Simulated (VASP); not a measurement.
# Sn5Se4S6 (P1) in VASP: notebook

Sn5Se4S6 is run at these levels: PBE+D3(BJ); tasks: single point.

All numbers are computed with VASP 6.6.1; they aren't measurements. Logs are shortened: lines on timing, memory, paths and dates and some standing lists are left out, and cuts for length are marked.

### 1 The cell of the first run

The typed cell holds 15 atoms: a = 5.912 Å, b = 6.470 Å, c = 9.887 Å, α = 109.10°, β = 89.92°, γ = 90.21°.

### 2 Single point, PBE+D3(BJ)

Contents of INCAR:

```
ALGO = Normal ; EDIFF = 1E-7
ENCUT = 520 ; GGA = PE
ISIF = 2 ; ISMEAR = 0
IVDW = 12 ; KPAR = 4
LASPH = True ; LCHARG = False
LREAL = Auto ; LWAVE = False
NBANDS = 78 ; NELM = 100
PREC = Accurate ; SIGMA = 0.02
```

Contents of KPOINTS:

```
k-points
0
Gamma
  6 6 4
```

Contents of POSCAR:

```
Sn5Se4S6
1.0
   -0.0008873629      0.0107901178     -5.9118913744
    0.0001421030     -6.4702810921      0.0116516548
   -9.3422955911      3.2353445755     -0.0072198577
Sn Se S
5 4 6
Direct
    0.0012727608      0.8031376134      0.5998830557
    0.0029240850      0.4037263921      0.8029902847
    0.0019434079      0.6021570791      0.1972068353
    0.0054542149      0.1936840910      0.4001805640
    0.0047406677     -0.0026234106     -0.0002723593
    0.7306511402      0.4652873163      0.6009310645
    0.7282669688      0.0661275344      0.8001171716
    0.7314956849      0.2645094947      0.1996898589
    0.2764145364      0.5351466943      0.3997507170
    0.7566867379      0.8655641039      0.3975537130
    0.7549080822      0.6678750408      0.0019782407
    0.2506699530      0.1345263666      0.6020140273
    0.2509333816      0.3334424692      0.9979484256
    0.2531064903      0.9322632620      0.1982009675
    0.2505318886      0.7351759528      0.8018274335
```

Potentials or basis: VASP PAW PBE potentials, release 64 (Sn_d, Se, S).

The run is started by

```
$ cat potpaw_PBE.64/Sn_d/POTCAR potpaw_PBE.64/Se/POTCAR potpaw_PBE.64/S/POTCAR > POTCAR
$ mpirun -np 4 vasp_std > vasp.out
```

OUTCAR:

```text
EDIFF = 1E-7
   ENCUT = 520
   GGA = PE
   ISIF = 2
   ISMEAR = 0
   IVDW = 12
   LASPH = True
   LREAL = Auto
   NELM = 100
   PREC = Accurate
 IVDW          = 12

 ion  position               nearest neighbor table
   1  0.001  0.803  0.600-  12 2.59  10 2.61  15 2.63   7 2.69   6 2.71   9 2.71   4 3.68   5 3.74
                             2 3.75   2 3.76
   2  0.003  0.404  0.803-  13 2.58  15 2.60  11 2.60  12 2.62   6 2.70   7 2.71   3 3.68   5 3.69
                             1 3.75   5 3.75   1 3.76
   3  0.002  0.602  0.197-  11 2.57  14 2.59  10 2.59  13 2.62   8 2.71   9 2.72   2 3.68   5 3.69
                             4 3.69   5 3.76
   4  0.005  0.194  0.400-  10 2.57  12 2.60  14 2.61   8 2.72   6 2.72   9 2.73   1 3.68   3 3.69
                             5 3.74
   5  0.005  0.997  1.000-  15 2.58  11 2.60  14 2.60  13 2.62   8 2.70   7 2.71   3 3.69   2 3.69
                             1 3.74   4 3.74   2 3.75   3 3.76
   6  0.731  0.465  0.601-   2 2.70   1 2.71   4 2.72
   7  0.728  0.066  0.800-   1 2.69   2 2.71   5 2.71
   8  0.731  0.265  0.200-   5 2.70   3 2.71   4 2.72
   9  0.276  0.535  0.400-   1 2.71   3 2.72   4 2.73
  10  0.757  0.866  0.398-   4 2.57   3 2.59   1 2.61
  11  0.755  0.668  0.002-   3 2.57   5 2.60   2 2.60
  12  0.251  0.135  0.602-   1 2.59   4 2.60   2 2.62
  13  0.251  0.333  0.998-   2 2.58   3 2.62   5 2.62
  14  0.253  0.932  0.198-   3 2.59   5 2.60   4 2.61
  15  0.251  0.735  0.802-   5 2.58   2 2.60   1 2.63

  LATTYP: Found a triclinic cell.
 ALAT       =    22.0771262872
 B/A-ratio  =     0.3962740155
 C/A-ratio  =     0.8463261499
 COS(alpha) =     0.0001696972
 COS(beta)  =     0.4232911101
 COS(gamma) =     0.9006377616

  Lattice vectors:

 A1 = (   9.3436440079,  16.1539184652,  11.7960476421)
 A2 = (   0.0007452599,   6.4594909743,   5.9002397196)
 A3 = (  18.6844490792,  -0.0004080589,   0.0027880606)

Analysis of symmetry for initial positions (statically):
=====================================================================
 Subroutine PRICEL returns:
 Original cell was already a primitive cell.

 Routine SETGRP: Setting up the symmetry group for a
 triclinic supercell.

 Subroutine GETGRP returns: Found  1 space group operations
 (whereof  1 operations were pure point group operations)
 out of a pool of  2 trial point group operations.

The static configuration has the point symmetry C_1 .

Analysis of symmetry for dynamics (positions and initial velocities):
=====================================================================
 Subroutine PRICEL returns:
 Original cell was already a primitive cell.

 Routine SETGRP: Setting up the symmetry group for a
[... 153 lines left out ...]
  volume/ion in A,a.u.               =      23.82       160.77
  Fermi-wavevector in a.u.,A,eV,Ry     =   1.168664  2.208455 18.582516  1.365776
  Thomas-Fermi vector in A             =   2.305148
   LORBIT       =      0    0 simple, 1 ext, 2 COOP (PROOUT), +10 PAW based schemes
   GGA     = PE    functional components
   LHFCALC =     F    Hartree Fock is set to
   AEXX    =    0.0000 exact exchange contribution
   IVDW    =    12    specifies the selected vdW correction
   LEPSILON=     F    determine dielectric tensor
   LRPA    =     F    only Hartree local field effects (RPA)
 non-spin polarized calculation
 Gauss-broadening in eV      SIGMA  =   0.02
  energy-cutoff  :      520.00
  volume of cell :      357.35
 maximum number of plane-waves:      9657
 NGX is ok and might be reduce to    48

 number of electron     130.0000002 magnetization

 Free energy of the ion-electron system (eV)
  ---------------------------------------------------
  ext. energy  EPLUGINS =         0.00000000
  ---------------------------------------------------
  free energy    TOTEN  =       -63.01348245 eV

  energy without entropy =      -63.01348245  energy(sigma->0) =      -63.01348245

 E-fermi :   4.7741     XC(G=0):  -9.6033

 val. band max:        4.6653541423   @ k =   0.0000   0.0000   0.5000
 cond. band min:       5.5558125228   @ k =   0.3333   0.0000   0.5000
 fundamental gap:      0.8904583805
 Fermi energy:         4.7740748655

 k-point     1 :       0.0000    0.0000    0.0000
  band No.  band energies     occupation
      1     -16.6002      2.00000
      2     -16.5979      2.00000
      3     -16.5921      2.00000
      4     -16.5874      2.00000
      5     -16.5570      2.00000
      6     -16.5554      2.00000
[... 1909 lines left out ...]
     76       9.4685      0.00000
     77       9.5163      0.00000

 [... further k-points ...]

 [bands above 77 left out]

------------------------ aborting loop because EDIFF is reached ----------------------------------------

 Edisp (eV)   -5.12530

 E8    (eV) :    -2.1579

  FORCE on cell =-STRESS in cart. coord.  units (eV):
  Direction    XX          YY          ZZ          XY          YZ          ZX
  --------------------------------------------------------------------------------------
  -------------------------------------------------------------------------------------
  Total      -0.16734    -0.11073    -0.01260    -0.00680     0.00317    -0.00242
  in kB      -0.75024    -0.49645    -0.05651    -0.03049     0.01420    -0.01087
  external pressure =       -0.43 kB  Pullay stress =        0.00 kB

 VOLUME and BASIS-vectors are now :
 -----------------------------------------------------------------------------
  energy-cutoff  :      520.00
  volume of cell :      357.35
      direct lattice vectors                 reciprocal lattice vectors
    -0.000887363  0.010790118 -5.911891374     0.000025234 -0.000304606 -0.169151164
     0.000142103 -6.470281092  0.011651655    -0.053523778 -0.154554460 -0.000274052
    -9.342295591  3.235344576 -0.007219858    -0.107040889 -0.000002322  0.000016062

 POSITION                                       TOTAL-FORCE (eV/Angst)
 -----------------------------------------------------------------------------------
     -5.60417     -3.25568     -0.00250         0.002163     -0.013139      0.003643
     -7.50172     -0.01424     -0.01838        -0.003840      0.000863     -0.005894
     -1.84228     -3.25807     -0.00590         0.003127     -0.016716     -0.000198
     -3.73858      0.04159     -0.03288        -0.003242      0.025909     -0.006559
     -9.33961     -3.21879     -0.02362         0.002290      0.008040     -0.007275
     -5.61466     -1.05844     -4.31845         0.000472      0.004447      0.012410
     -7.47557      2.16865     -4.31044         0.000813      0.006213      0.014690
     -1.86617     -1.05749     -4.32288         0.000085     -0.004949      0.011580
     -3.73476     -2.16624     -1.63078         0.000242     -0.007833     -0.018796
     -3.71461     -4.30606     -4.46623         0.000078     -0.002804     -0.008063
     -0.01906     -4.30679     -4.45517        -0.001996      0.000420     -0.006961
     -5.62440      1.08000     -1.48471         0.001030     -0.000599      0.002155
     -9.32330      1.07395     -1.48681         0.001790     -0.000782      0.002367
     -1.85174     -5.38803     -1.48691         0.000606     -0.001064      0.004170
     -7.49103     -2.15990     -1.47834        -0.003616      0.001995      0.002729
 -----------------------------------------------------------------------------------
    total drift:                                0.004713      0.008028      0.036436

  FREE ENERGIE OF THE ION-ELECTRON SYSTEM (eV)
  ---------------------------------------------------
  free  energy   TOTEN  =       -68.1387857609 eV

  energy  without entropy=      -68.1387857609  energy(sigma->0) =      -68.13878576
```

OSZICAR:

```text
N       E                     dE             d eps       ncg     rms          rms(c)
DAV:   1     0.163499298913E+04    0.16350E+04   -0.55408E+04 12382   0.201E+03
DAV:   2     0.274535784857E+03   -0.13605E+04   -0.13214E+04 11944   0.603E+02
DAV:   3    -0.366861820907E+02   -0.31122E+03   -0.29759E+03 13776   0.223E+02
DAV:   4    -0.638575563511E+02   -0.27171E+02   -0.26584E+02 14016   0.675E+01
DAV:   5    -0.650330794563E+02   -0.11755E+01   -0.11701E+01 15232   0.143E+01    0.169E+01
DAV:   6    -0.630764825639E+02    0.19566E+01   -0.40915E+00 16662   0.117E+01    0.111E+01
DAV:   7    -0.630417748502E+02    0.34708E-01   -0.20875E+00 16152   0.491E+00    0.294E+00
DAV:   8    -0.630097236285E+02    0.32051E-01   -0.24698E-01 16090   0.281E+00    0.136E+00
DAV:   9    -0.630135704373E+02   -0.38468E-02   -0.40803E-02 15136   0.759E-01    0.449E-01
DAV:  10    -0.630130213977E+02    0.54904E-03   -0.32761E-03 15986   0.243E-01    0.226E-01
DAV:  11    -0.630134116366E+02   -0.39024E-03   -0.11665E-03 14376   0.123E-01    0.760E-02
DAV:  12    -0.630134562779E+02   -0.44641E-04   -0.12360E-04 15402   0.677E-02    0.347E-02
DAV:  13    -0.630134757351E+02   -0.19457E-04   -0.49428E-05 14544   0.335E-02    0.129E-02
DAV:  14    -0.630134801346E+02   -0.43996E-05   -0.10829E-05 14408   0.164E-02    0.980E-03
DAV:  15    -0.630134820244E+02   -0.18898E-05   -0.32483E-06 13264   0.869E-03    0.769E-03
DAV:  16    -0.630134823501E+02   -0.32568E-06   -0.35797E-07 11584   0.458E-03    0.403E-03
DAV:  17    -0.630134824454E+02   -0.95348E-07   -0.10560E-07  8368   0.187E-03
   1 F= -.68138786E+02 E0= -.68138786E+02  d E =-.114942E-16
```

It took 15 min on 4 MPI ranks of Intel Xeon 6975P-C (Granite Rapids), shared host; peak memory 1.3 GiB.

Results:

```yaml
Free_energy: -68.1388 eV
Pressure: 0.0 GPa
Largest_force: 0.027 eV/Å
Band_gap_on_the_k_mesh: 0.89 eV (least direct gap 1.20 eV)
Dispersion_energy_per_atom: -0.342 eV
```

Forces in eV/Å, atoms in the order of the input:
```
Sn   0.002 -0.013  0.004
Sn  -0.004  0.001 -0.006
Sn   0.003 -0.017  0.000
Sn  -0.003  0.026 -0.007
Sn   0.002  0.008 -0.007
Se   0.000  0.004  0.012
Se   0.001  0.006  0.015
Se   0.000 -0.005  0.012
Se   0.000 -0.008 -0.019
S    0.000 -0.003 -0.008
S   -0.002  0.000 -0.007
S    0.001 -0.001  0.002
S    0.002 -0.001  0.002
S    0.001 -0.001  0.004
S   -0.004  0.002  0.003
```

Levels at points of the mesh, in eV from the valence-band top:
```tsv
k point	band 61	band 62	band 63	band 64	band 65	band 66	band 67	band 68	band 69	band 70
(0.00, 0.00, 0.00)	-0.58	-0.50	-0.44	-0.43	-0.09	1.26	1.50	1.50	1.98	2.00
(0.50, 0.00, 0.00)	-0.61	-0.45	-0.44	-0.24	-0.22	2.04	2.12	2.19	2.27	2.67
(0.00, 0.50, 0.00)	-0.59	-0.55	-0.36	-0.32	-0.11	1.32	1.77	1.78	2.23	2.28
(0.50, 0.50, 0.00)	-0.84	-0.81	-0.74	-0.69	-0.63	1.00	1.65	1.67	2.01	2.12
(0.00, 0.00, 0.50)	-0.72	-0.60	-0.38	-0.14	0.00	1.32	1.40	1.46	2.39	2.45
(0.50, 0.00, 0.50)	-0.59	-0.54	-0.52	-0.37	-0.29	0.99	2.34	2.41	2.49	2.52
(0.00, 0.50, 0.50)	-0.64	-0.52	-0.38	-0.37	-0.08	1.35	1.75	1.77	2.24	2.27
(0.50, 0.50, 0.50)	-0.89	-0.79	-0.77	-0.72	-0.60	1.00	1.62	1.70	1.98	2.15
```

Caveat: spin-orbit coupling is left out, which moves the levels of the heavy elements. A k mesh can miss the band edges.

### 3 Single point, PBE+D3(BJ)

Contents of INCAR:

```
SYSTEM = Sn5Se4S6
PREC = Accurate ; ENCUT = 520
EDIFF = 1E-7 ; ISMEAR = 0
SIGMA = 0.02 ; LREAL = Auto
LASPH = .True. ; NELM = 60
ALGO = Normal ; ISIF = 2
LWAVE = .False. ; LCHARG = .True.
GGA = PE ; IVDW = 12
LVHAR = .True. ; NBANDS = 78
KPAR = 4
```

Contents of KPOINTS:

```
regular mesh
0
Gamma
  6 6 4
  0 0 0
```

POSCAR is that of step 2.

Potentials or basis: VASP PAW PBE potentials, release 64 (Sn_d, Se, S).

The run is started by

```
$ cat potpaw_PBE.64/Sn_d/POTCAR potpaw_PBE.64/Se/POTCAR potpaw_PBE.64/S/POTCAR > POTCAR
$ mpirun -np 4 vasp_std > vasp.out
```

Run time: 13 min. Hardware: 4 MPI ranks of Intel Xeon 6975P-C (Granite Rapids), shared host; peak memory 1.3 GiB.

Results (log left out):

```
Free energy                : -68.1388 eV
Pressure                   : 0.0 GPa
Largest force              : 0.027 eV/Å
Band gap on the k mesh     : 0.89 eV (least direct gap 1.20 eV)
Dispersion energy per atom : -0.342 eV
```

Forces on the atoms (eV/Å):
```
Sn   0.002 -0.013  0.004
Sn  -0.004  0.001 -0.006
Sn   0.003 -0.017  0.000
Sn  -0.003  0.026 -0.007
Sn   0.002  0.008 -0.007
Se   0.000  0.004  0.012
Se   0.001  0.006  0.015
Se   0.000 -0.005  0.012
Se   0.000 -0.008 -0.019
S    0.000 -0.003 -0.008
S   -0.002  0.000 -0.007
S    0.001 -0.001  0.002
S    0.002 -0.001  0.002
S    0.001 -0.001  0.004
S   -0.004  0.002  0.003
```

Levels at points of the mesh, in eV from the valence-band top:
| k point | band 62 | band 63 | band 64 | band 65 | band 66 | band 67 | band 68 | band 69 |
| --- | --- | --- | --- | --- | --- | --- | --- | --- |
| (0.00, 0.00, 0.00) | -0.50 | -0.44 | -0.43 | -0.09 | 1.26 | 1.50 | 1.50 | 1.98 |
| (0.50, 0.00, 0.00) | -0.45 | -0.44 | -0.24 | -0.22 | 2.04 | 2.12 | 2.19 | 2.27 |
| (0.00, 0.50, 0.00) | -0.55 | -0.36 | -0.32 | -0.11 | 1.32 | 1.77 | 1.78 | 2.23 |
| (0.50, 0.50, 0.00) | -0.81 | -0.74 | -0.69 | -0.63 | 1.00 | 1.65 | 1.67 | 2.01 |
| (0.00, 0.00, 0.50) | -0.60 | -0.38 | -0.14 | 0.00 | 1.32 | 1.40 | 1.46 | 2.39 |
| (0.50, 0.00, 0.50) | -0.54 | -0.52 | -0.37 | -0.29 | 0.99 | 2.34 | 2.41 | 2.49 |
| (0.00, 0.50, 0.50) | -0.52 | -0.38 | -0.37 | -0.08 | 1.35 | 1.75 | 1.77 | 2.24 |
| (0.50, 0.50, 0.50) | -0.79 | -0.77 | -0.72 | -0.60 | 1.00 | 1.62 | 1.70 | 1.98 |

Caveat: spin-orbit coupling is left out, which moves the levels of the heavy elements.

(Continued in part 2 of 2.)
